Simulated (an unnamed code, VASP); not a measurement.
## Two plane-wave programs on Sc2Ru

```
Sc Ru
1.0
     0.00000    2.93365    2.93365
     2.93365    0.00000    2.93365
     2.93365    2.93365    0.00000
Sc Ru
2 1
Direct
  0.25000 0.25000 0.25000
  0.75000 0.75000 0.75000
  0.00000 0.00000 0.00000
```

Alike in both runs: task relaxation of cell and atoms; functional PBE; k mesh 6 × 6 × 6; occupations gaussian, width 0.1 eV; no spin polarisation.

```csv
,VASP,unnamed code
version,VASP 6.6.1,unnamed code
potentials or method,"VASP PAW PBE potentials, release 64 (Sc_sv, Ru_pv), cutoff 600 eV","scalar-relativistic, plane waves, PAW"
valence electrons in the cell,36,38
```

VASP gave:

- gap on the k mesh at the Fermi level, each at its own relaxed structure (eV): none
- relaxed volume (Å³/atom): 21.39
- relaxed cell length with the largest relative difference (Å): 4.494

Task: Which values does the unnamed code return?

Result: gap on the k mesh at the Fermi level, each at its own relaxed structure (eV): none; relaxed volume (Å³/atom): 21.31; relaxed cell length with the largest relative difference (Å): 4.488.

A gap of «none» marks a metal or a gap that the smearing closes. VASP's potentials hold 36 valence electrons a cell and the unnamed code's 38, so a difference there can come from the potentials and not from the codes.

Noted on VASP's run: the volume moved by over 15 %.

Time and hardware:

|  | VASP | unnamed code |
| --- | --- | --- |
| wall time | not given | 5.3 s |
| run on | 1 core | 1 thread |
| processor | Intel Xeon 6975P-C (Granite Rapids) | AMD EPYC 7R43 (Zen 3) |
| launch command | `mpirun -np 1 vasp_std > vasp.out` | `dft run input.yaml --threads 1 --pin off --max-ram 2560MiB --backend cpu --events-out ev --progress --plain --runs-dir out` |

Each run was timed once on a shared host, so it is rough. The unnamed code's time covers its whole relaxation, of 5 steps. The unnamed code was a development build. These times show the scale of the cost.
